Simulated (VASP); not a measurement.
Set up this calculation in VASP 6.6.1, as the native input.

- Task: single point
- Functional: LDA
- Potentials or basis: VASP PAW LDA potentials, release 64 (Sn_d, Te)
- Cutoff: 500 eV
- k mesh: 13 × 13 × 13
- Occupations: fermi-dirac, width 0.08 eV
- Spin: no spin polarisation
- Dipole correction: no
- Further INCAR settings: ALGO = Normal; EDIFF = 1e-06; NBANDS = 17

The structure of SnTe (rocksalt type) lies in POSCAR:

```
SnTe
1.0
    0.0000000000      2.7942934097      2.7942934097
    2.7942934097      0.0000000000      2.7942934097
    2.7942934097      2.7942934097      0.0000000000
Sn Te
1 1
Direct
    0.0000000000      0.0000000000      0.0000000000
    0.5000000000      0.5000000000      0.5000000000
```

The input as run:

INCAR

```
PREC = Accurate ; ENCUT = 500
EDIFF = 1E-6 ; ISMEAR = -1
SIGMA = 0.08 ; LREAL = F
LASPH = T ; NELM = 120
ALGO = Normal ; ISIF = 2
LWAVE = F ; LCHARG = F
NBANDS = 17 ; GGA_COMPAT = F
```

KPOINTS

```
regular mesh
0
Gamma
  13 13 13
```

Potentials or basis: VASP PAW LDA potentials, release 64 (Sn_d, Te).

Launch:

```sh
$ cat potpaw_LDA.64/Sn_d/POTCAR potpaw_LDA.64/Te/POTCAR > POTCAR
$ mpirun -np 1 vasp_std > vasp.out
```

It gave:

| Item | Value |
| --- | --- |
| Pressure | 34.2 GPa |

Caveat: the cell stands under pressure.

Wall time 36 s on 1 thread of Intel Xeon 8481C (shared host), peak memory 0.19 GiB.
